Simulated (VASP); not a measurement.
Crystal: IrPt3.

```xyz
4
Lattice="3.9500 0.0000 0.0000 0.0000 3.9500 0.0000 0.0000 0.0000 3.9500" Properties=species:S:1:pos:R:3 pbc="T T T"
Ir    0.0000    0.0000    0.0000
Pt    0.0000    1.9750    1.9750
Pt    1.9750    0.0000    1.9750
Pt    1.9750    1.9750    0.0000
```

```yaml
Program: VASP 6.6.1
Task: relaxation of cell and atoms
Functional: LDA
Potentials_or_basis: VASP PAW LDA potentials, release 64 (Ir, Pt)
Cutoff: 500 eV
k_mesh: 6 × 6 × 6
Occupations: gaussian, width 0.1 eV
Spin: no spin polarisation
```

At the start: pressure -15.7 GPa; volume 15.41 Å³/atom.

Task: How do energy, volume and symmetry change on relaxing?

Result: Over 5 steps the energy falls by 42.6 meV/atom and the volume is 14.58 Å³/atom (-5.4 %); space group Pm-3m (No. 221, to 0.1 Å) before and after.

Step by step:
| step | energy change (eV) | largest force (eV/Å) | pressure (GPa) | volume (Å³) |
| --- | --- | --- | --- | --- |
| 1 | 0.0000 | 0.0000 | -15.68 | 61.63 |
| 2 | 1.9479 | 0.0000 | 88.15 | 49.14 |
| 3 | -0.1696 | 0.0000 | -1.25 | 58.54 |
| 4 | -0.1704 | 0.0000 | -0.33 | 58.38 |
| 5 | -0.1705 | 0.0000 | 0.03 | 58.31 |

Final structure:
```xyz
4
Lattice="3.8779 0.0000 0.0000 0.0000 3.8779 0.0000 0.0000 0.0000 3.8779" Properties=species:S:1:pos:R:3 pbc="T T T"
Ir    0.0000    0.0000    0.0000
Pt    0.0000    1.9389    1.9389
Pt    1.9389    0.0000    1.9389
Pt    1.9389    1.9389    0.0000
```

Run time: the LDA cell relaxation behind this (4 atoms in its input) took 52 s on one MPI rank of Intel Xeon (Emerald Rapids). Command: `mpirun -np 1 vasp_std > vasp.out`. The host was shared, so the time is rough.
